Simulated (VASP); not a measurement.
Wanted: the native input for a VASP 6.6.1 run.

| Quantity | Value |
| --- | --- |
| Task | single point |
| Functional | LDA |
| Potentials or basis | VASP PAW LDA potentials, release 64 (Ce, In_d, Rh_pv) |
| Cutoff | 450 eV |
| k mesh | 2 × 2 × 2 |
| Occupations | fermi-dirac, width 0.3 eV |
| Spin | no spin polarisation |
| Dipole correction | no |
| Second try | not_converged |
| Further INCAR settings | ALGO = All; EDIFF = 1e-06; NBANDS = 105 |

The structure of CeIn5Rh lies in POSCAR:

```
CeIn5Rh
1.0
   -4.8470720000     -4.8470720000      0.0000000000
    4.8470720000     -4.8470720000      0.0000000000
    0.0000000000      0.0000000000      7.7795070000
Ce In Rh
2 10 2
Direct
    0.4591638003      0.4710266322     -0.0432289604
    0.0004848288     -0.1124905923     -0.0363262094
   -0.0950161252      0.4248028501      0.0490519515
    0.3448473635      0.9600847687      0.6864316723
    0.3213280100      0.2126232084      0.2433573233
    0.2659646896      0.6572111988      0.3577347511
    0.0841023199      0.3637969479      0.6416730520
    0.4529332347     -0.1314401767      0.1079245767
    0.6245523070      0.2047112153      0.7134128165
    0.7282540882      0.6753561738      0.2363388837
    0.7808115910      0.2063823273      0.3829677125
    0.6981121799      0.7737042074      0.6924089149
    0.5957514145      0.5134543081      0.5050834198
    0.0190940015     -0.0136267833      0.5690206333
```

These files were run (other wordings do the same):

INCAR

```
PREC = Accurate ; ENCUT = 450
EDIFF = 1E-6 ; ISMEAR = -1
SIGMA = 0.3 ; LREAL = False
LASPH = True ; NELM = 300
ALGO = All ; ISIF = 2
LWAVE = False ; LCHARG = False
GGA = CA ; NBANDS = 105
GGA_COMPAT = False ; LMAXMIX = 6
ISEARCH = 1 ; KPAR = 2
```

KPOINTS

```
regular mesh
0
Gamma
  2 2 2
```

Potentials or basis: VASP PAW LDA potentials, release 64 (Ce, In_d, Rh_pv).

Run with:

```sh
$ cat potpaw_LDA.64/Ce/POTCAR potpaw_LDA.64/In_d/POTCAR potpaw_LDA.64/Rh_pv/POTCAR > POTCAR
$ mpirun -np 4 vasp_std > vasp.out
```

It gave:

```json
{
  "Pressure": "1.9 GPa",
  "Largest force": "3.207 eV/Å",
  "Band gap on the k mesh": "zero (bands 92 and 93 overlap by 0.25 eV)"
}
```

Caveat: the k points lie up to 0.46 Å⁻¹ apart; so wide a smearing shifts energies and pressures; spin-orbit coupling is left out, which moves the levels of the heavy elements; semilocal functionals describe open f shells poorly, which spoils levels, moments and volumes; forces of over 1 eV/Å act on the atoms, so gaps and moduli don't describe the material at rest.

Wall time 13 min on 4 MPI ranks on Intel(R) Xeon(R) Platinum 8259CL CPU @ 2.50GHz (Skylake/Cascade Lake), on a shared host, peak memory 0.41 GiB a rank.
